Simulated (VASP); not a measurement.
TiSi2, 6 atoms in the cell. The typed cell holds 6 atoms: a = 5.986 Å, b = 4.926 Å, c = 4.801 Å, α = 74.17°, β = 51.95°, γ = 50.09°.  This cell differs from its parent crystal: equal xy, yz and zx shear strains of +2 %.

| Item | Value |
| --- | --- |
| Program | VASP 6.6.1 |
| Task | electric field gradients |
| Functional | PBEsol |
| Potentials or basis | VASP PAW PBE potentials, release 64 (Ti_sv, Si) |
| Cutoff | 520 eV |
| k mesh | 8 × 8 × 8 |
| Occupations | fermi-dirac, width 0.08 eV |
| Spin | no spin polarisation |
| Dipole correction | no |
| Further INCAR settings | ALGO = Normal; EDIFF = 1e-08; NBANDS = 29 |

Potentials or basis: VASP PAW PBE potentials, release 64 (Ti_sv, Si).

Run with:

```sh
$ cat potpaw_PBE.64/Ti_sv/POTCAR potpaw_PBE.64/Si/POTCAR > POTCAR
$ mpirun -np 1 vasp_std > vasp.out
```

Hardware: 1 thread of Oxide Virtual Turin-like Processor, with other jobs on the host.

Problem. How long does it take, and how much memory?

Solution. Wall time 15 min on 1 thread of Oxide Virtual Turin-like Processor, on a shared host, peak memory 0.59 GiB. Counts: scf iterations 18, k points 260.
